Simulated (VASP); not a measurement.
# Mo4N (Pm-3m) in VASP: single point with PBE

Aim: the single point of Mo4N with PBE.

All numbers are computed with VASP 6.6.1; they aren't measurements. Logs are shortened: lines on timing, memory, paths and dates and some standing lists are left out, and cuts for length are marked.

## Step 1: The cell of the first run

It takes space group Pm-3m (No. 221, cubic). The conventional cell has a = 4.116 Å, b = 4.116 Å, c = 4.116 Å, α = 90.00°, β = 90.00°, γ = 90.00°. Within 2.7 Å of Mo (site symmetry 4/mmm) lie 2 N at 2.06 Å. Within 3.8 Å of Mo (site symmetry m-3m) lie 12 Mo at 2.91 Å and 8 N at 3.56 Å. N (site symmetry m-3m) has 6 Mo at 2.06 Å within 2.7 Å.

## Step 2: Single point, PBE

The input, INCAR:

```
PREC     = Accurate       # precision mode
ENCUT    = 600            # plane-wave cutoff, eV
EDIFF    = 1E-6           # SCF threshold, eV
ISMEAR   = 0              # smearing method
SIGMA    = 0.1            # smearing width, eV
LREAL    = False          # projectors in reciprocal space
LASPH    = True           # aspherical terms in the spheres
NELM     = 120            # most SCF steps
ALGO     = Normal         # electronic algorithm
ISIF     = 2              # what is computed and relaxed
LWAVE    = False          # write WAVECAR
LCHARG   = False          # write CHGCAR
GGA      = PE             # functional
NBANDS   = 38             # bands
GGA_COMPAT= False
```

The input, KPOINTS:

```
regular mesh
0
Gamma
  10 10 10
```

The input, POSCAR:

```
Mo4N
1.0
    4.1161896204      0.0000000000      0.0000000000
    0.0000000000      4.1161896204      0.0000000000
    0.0000000000      0.0000000000      4.1161896204
Mo N
4 1
Direct
    0.5000000000      0.0000000000      0.0000000000
    0.0000000000      0.5000000000      0.0000000000
    0.0000000000      0.0000000000      0.5000000000
    0.5000000000      0.5000000000      0.5000000000
    0.0000000000      0.0000000000      0.0000000000
```

Potentials or basis: VASP PAW PBE potentials, release 64 (Mo_sv, N).

Started as:

```console
cat potpaw_PBE.64/Mo_sv/POTCAR potpaw_PBE.64/N/POTCAR > POTCAR
mpirun -np 1 vasp_std > vasp.out
```

OUTCAR:

```text
PREC = Accurate
   ENCUT = 600
   EDIFF = 1E-6
   ISMEAR = 0
   LREAL = False
   LASPH = True
   NELM = 120
   ISIF = 2
   GGA = PE

 ion  position               nearest neighbor table
   1  0.500  0.000  0.000-   5 2.06   5 2.06   4 2.91   2 2.91   3 2.91   4 2.91   2 2.91   4 2.91
                             4 2.91   2 2.91   3 2.91   3 2.91   3 2.91   2 2.91
   2  0.000  0.500  0.000-   5 2.06   5 2.06   4 2.91   1 2.91   3 2.91   4 2.91   1 2.91   3 2.91
                             3 2.91   3 2.91   1 2.91   4 2.91   4 2.91   1 2.91
   3  0.000  0.000  0.500-   5 2.06   5 2.06   4 2.91   1 2.91   1 2.91   2 2.91   2 2.91   2 2.91
                             4 2.91   2 2.91   1 2.91   4 2.91   1 2.91   4 2.91
   4  0.500  0.500  0.500-   1 2.91   2 2.91   3 2.91   1 2.91   2 2.91   1 2.91   3 2.91   1 2.91
                             2 2.91   3 2.91   2 2.91   3 2.91
   5  0.000  0.000  0.000-   1 2.06   2 2.06   3 2.06   3 2.06   2 2.06   1 2.06

  LATTYP: Found a simple cubic cell.
 ALAT       =     4.1161896204

  Lattice vectors:

 A1 = (   4.1161896204,   0.0000000000,   0.0000000000)
 A2 = (   0.0000000000,   4.1161896204,   0.0000000000)
 A3 = (   0.0000000000,   0.0000000000,   4.1161896204)

Analysis of symmetry for initial positions (statically):
=====================================================================
 Subroutine PRICEL returns:
 Original cell was already a primitive cell.

 Routine SETGRP: Setting up the symmetry group for a
 simple cubic supercell.

 Subroutine GETGRP returns: Found 48 space group operations
 (whereof 48 operations were pure point group operations)
 out of a pool of 48 trial point group operations.

The static configuration has the point symmetry O_h .

Analysis of symmetry for dynamics (positions and initial velocities):
=====================================================================
 Subroutine PRICEL returns:
 Original cell was already a primitive cell.

 Routine SETGRP: Setting up the symmetry group for a
 simple cubic supercell.

 Subroutine GETGRP returns: Found 48 space group operations
 (whereof 48 operations were pure point group operations)
 out of a pool of 48 trial point group operations.

The dynamic configuration has the point symmetry O_h .

 Subroutine INISYM returns: Found 48 space group operations
 (whereof 48 operations are pure point group operations),
 and found     1 'primitive' translations

----------------------------------------------------------------------------------------

                                     Primitive cell

  volume of cell :      69.7407

  direct lattice vectors                    reciprocal lattice vectors
     4.116189620  0.000000000  0.000000000     0.242943132  0.000000000  0.000000000
     0.000000000  4.116189620  0.000000000     0.000000000  0.242943132  0.000000000
     0.000000000  0.000000000  4.116189620     0.000000000  0.000000000  0.242943132

  length of vectors
     4.116189620  4.116189620  4.116189620     0.242943132  0.242943132  0.242943132

  position of ions in fractional coordinates (direct lattice)
     0.500000000  0.000000000  0.000000000
     0.000000000  0.500000000  0.000000000
     0.000000000  0.000000000  0.500000000
     0.500000000  0.500000000  0.500000000
     0.000000000  0.000000000  0.000000000

  ion indices of the primitive-cell ions
   primitive index   ion index
                 1           1
                 2           2
                 3           3
                 4           4
                 5           5

----------------------------------------------------------------------------------------

 KPOINTS: regular mesh

Automatic generation of k-mesh.
 Grid dimensions read from file:
 generate k-points for:   10   10   10

 Generating k-lattice:

  Cartesian coordinates                     Fractional coordinates (reciprocal lattice)
     0.024294313  0.000000000  0.000000000     0.100000000  0.000000000  0.000000000
     0.000000000  0.024294313  0.000000000     0.000000000  0.100000000  0.000000000
     0.000000000  0.000000000  0.024294313     0.000000000  0.000000000  0.100000000

  Length of vectors
     0.024294313  0.024294313  0.024294313

  Shift w.r.t. Gamma in fractional coordinates (k-lattice)
     0.000000000  0.000000000  0.000000000

 Subroutine IBZKPT returns following result:
 ===========================================

 Found     56 irreducible k-points:

 Following reciprocal coordinates:
            Coordinates               Weight
  0.000000  0.000000  0.000000      1.000000
  0.100000  0.000000  0.000000      6.000000
  0.200000  0.000000  0.000000      6.000000
  0.300000  0.000000  0.000000      6.000000
  0.400000  0.000000  0.000000      6.000000
  0.500000  0.000000  0.000000      3.000000
[... 16 lines left out ...]
  0.200000  0.100000  0.100000     24.000000
  0.300000  0.100000  0.100000     24.000000
 [... further k-points ...]
   k-points           NKPTS =     56   k-points in BZ     NKDIM =     56   number of bands    NBANDS=     38
   number of dos      NEDOS =    301   number of ions     NIONS =      5
   total plane-waves  NPLWV =  46656
   dimension x,y,z NGX =    36 NGY =   36 NGZ =   36
   dimension x,y,z NGXF=    72 NGYF=   72 NGZF=   72
   ions per type =               4   1
   NGX,Y,Z   is equivalent  to a cutoff of  14.54, 14.54, 14.54 a.u.
   NGXF,Y,Z  is equivalent  to a cutoff of  29.08, 29.08, 29.08 a.u.
 SYSTEM =  unknown system
   PREC   = accura    normal or accurate (medium, high low for compatibility)
   ISTART =      0    job   : 0-new  1-cont  2-samecut
   ICHARG =      2    charge: 1-file 2-atom 10-const
   ISPIN  =      1    spin polarized calculation?
   LNONCOLLINEAR =      F non collinear calculations
   LSORBIT =      F    spin-orbit coupling
   LASPH  =      T    aspherical Exc in radial PAW
   ENCUT  =  600.0 eV  44.10 Ry    6.64 a.u.   8.22  8.22  8.22*2*pi/ulx,y,z
   NELM   =    120;   NELMIN=  2; NELMDL= -5     # of ELM steps
   EDIFF  = 0.1E-05   stopping-criterion for ELM
   LREAL  =      F    real-space projection
   EDIFFG = 0.1E-04   stopping-criterion for IOM
   NSW    =      0    number of steps for IOM
   IBRION =     -1    ionic relax: 0-MD 1-quasi-New 2-CG
   NFREE  =      0    steps in history (QN), initial steepest desc. (CG)
   ISIF   =      2    stress and relaxation
   ISYM   =      2    0-nonsym 1-usesym 2-fastsym
   POTIM  = 0.5000    time-step for ionic-motion
   TEBEG  =    0.0;   TEEND  =   0.0 temperature during run
   PSTRESS=    0.0 pullay stress
   NELECT =      61.0000    total number of electrons
   NUPDOWN=      -1.0000    fix difference up-down
   EMIN   =  10.00;   EMAX   =-10.00  energy-range for DOS
   EFERMI =   0.00;   METHOD = LEGACY
   ISMEAR =     0;   SIGMA  =   0.10  broadening in eV -4-tet -1-fermi 0-gaus
   EFERMI_NEDOS =   21; number of points for ismear=-14 and -15
   IALGO  =     38    algorithm
   IMIX   =      4    mixing-type and parameters
     AMIX     =   0.40;   BMIX     =  1.00
     AMIX_MAG =   1.60;   BMIX_MAG =  1.00
  volume/ion in A,a.u.               =      13.95        94.13
  Fermi-wavevector in a.u.,A,eV,Ry     =   1.565631  2.958614 33.350605  2.451200
  Thomas-Fermi vector in A             =   2.668078
   LORBIT       =      0    0 simple, 1 ext, 2 COOP (PROOUT), +10 PAW based schemes
   GGA     = PE    functional components
   LHFCALC =     F    Hartree Fock is set to
   AEXX    =    0.0000 exact exchange contribution
   IVDW    =     0    specifies the selected vdW correction
   LEPSILON=     F    determine dielectric tensor
   LRPA    =     F    only Hartree local field effects (RPA)
 non-spin polarized calculation
 Gauss-broadening in eV      SIGMA  =   0.10
  energy-cutoff  :      600.00
  volume of cell :       69.74
 maximum number of plane-waves:      2360
 NGX is ok and might be reduce to    36

 number of electron      60.9999993 magnetization

 Free energy of the ion-electron system (eV)
  ---------------------------------------------------
  ext. energy  EPLUGINS =         0.00000000
  ---------------------------------------------------
  free energy    TOTEN  =       -52.31885004 eV

  energy without entropy =      -52.29437853  energy(sigma->0) =      -52.30661429

 E-fermi :  11.8787     XC(G=0): -13.2442

 val. band max:       11.8636483236   @ k =   0.4000   0.2000   0.1000
 cond. band min:      11.8847175616   @ k =   0.4000   0.3000   0.0000
 fundamental gap:      0.0210692380
 Fermi energy:        11.8786955000

 k-point     1 :       0.0000    0.0000    0.0000
  band No.  band energies     occupation
      1     -49.2736      2.00000
      2     -49.0791      2.00000
      3     -49.0791      2.00000
      4     -48.8544      2.00000
      5     -23.8501      2.00000
      6     -23.8501      2.00000
[... 30 lines left out ...]
     37      15.3642      0.00000
     38      15.7011      0.00000

 k-point     2 :       0.1000    0.0000    0.0000
  band No.  band energies     occupation
      1     -49.2688      2.00000
      2     -49.0829      2.00000
      3     -49.0791      2.00000
      4     -48.8554      2.00000
      5     -23.8389      2.00000
      6     -23.8389      2.00000
[... 30 lines left out ...]
     37      15.3168      0.00000
     38      15.3232      0.00000

 k-point     3 :       0.2000    0.0000    0.0000
  band No.  band energies     occupation
      1     -49.2550      2.00000
      2     -49.0942      2.00000
      3     -49.0790      2.00000
      4     -48.8581      2.00000
      5     -23.8077      2.00000
      6     -23.8077      2.00000
[... 30 lines left out ...]
     37      14.9172      0.00000
     38      14.9172      0.00000

 k-point     4 :       0.3000    0.0000    0.0000
  band No.  band energies     occupation
      1     -49.2340      2.00000
      2     -49.1120      2.00000
      3     -49.0789      2.00000
      4     -48.8614      2.00000
      5     -23.7638      2.00000
      6     -23.7638      2.00000
[... 30 lines left out ...]
     37      14.4068      0.00000
     38      14.4829      0.00000
[... 703 lines left out ...]
      4     -48.8575      2.00000
      5     -23.8658      2.00000
      6     -23.7899      2.00000
[... 30 lines left out ...]
     37      15.1029      0.00000
     38      15.2402      0.00000

 k-point    23 :       0.2000    0.1000    0.1000
  band No.  band energies     occupation
      1     -49.2464      2.00000
      2     -49.0952      2.00000
      3     -49.0845      2.00000
      4     -48.8601      2.00000
      5     -23.8724      2.00000
      6     -23.7600      2.00000
[... 30 lines left out ...]
     37      15.1152      0.00000
     38      15.2350      0.00000

 k-point    24 :       0.3000    0.1000    0.1000
  band No.  band energies     occupation
      1     -49.2266      2.00000
      2     -49.1120      2.00000
      3     -49.0844      2.00000
      4     -48.8632      2.00000
      5     -23.8666      2.00000
      6     -23.7167      2.00000
[... 30 lines left out ...]
     37      14.8279      0.00000
     38      14.9423      0.00000

 [... further k-points ...]

------------------------ aborting loop because EDIFF is reached ----------------------------------------

  FORCE on cell =-STRESS in cart. coord.  units (eV):
  Direction    XX          YY          ZZ          XY          YZ          ZX
  --------------------------------------------------------------------------------------
  -------------------------------------------------------------------------------------
  Total        0.1610060      0.1610060      0.1610060      0.0000000     -0.0000000     -0.0000000
  in kB        3.6988494      3.6988494      3.6988494      0.0000000     -0.0000000     -0.0000000
  external PRESSURE =       3.6988494 kB  Pullay stress =       0.0000000 kB

 VOLUME and BASIS-vectors are now :
 -----------------------------------------------------------------------------
  energy-cutoff  :      600.00
  volume of cell :       69.74
      direct lattice vectors                 reciprocal lattice vectors
     4.116189620  0.000000000  0.000000000     0.242943132  0.000000000  0.000000000
     0.000000000  4.116189620  0.000000000     0.000000000  0.242943132  0.000000000
     0.000000000  0.000000000  4.116189620     0.000000000  0.000000000  0.242943132

 POSITION                                       TOTAL-FORCE (eV/Angst)
 -----------------------------------------------------------------------------------
      2.05809      0.00000      0.00000         0.000000      0.000000      0.000000
      0.00000      2.05809      0.00000         0.000000      0.000000      0.000000
      0.00000      0.00000      2.05809         0.000000      0.000000      0.000000
      2.05809      2.05809      2.05809         0.000000      0.000000      0.000000
      0.00000      0.00000      0.00000         0.000000      0.000000      0.000000
 -----------------------------------------------------------------------------------
    total drift:                                0.000000      0.000000     -0.000000

  FREE ENERGIE OF THE ION-ELECTRON SYSTEM (eV)
  ---------------------------------------------------
  free  energy   TOTEN  =       -52.3188500428 eV

  energy  without entropy=      -52.2943785334  energy(sigma->0) =      -52.30661429
```

It took 4.8 min on 1 thread of Intel Xeon 8481C, shared host; peak memory 0.29 GiB.

What came out:

| Item | Value |
| --- | --- |
| Free energy | -52.3189 eV |
| Pressure | 0.4 GPa |
| Band gap on the k mesh | zero (an odd number of electrons rules out a gap without spin polarisation) |

The gap in the log of VASP goes by the Fermi energy; the results here count the filled bands.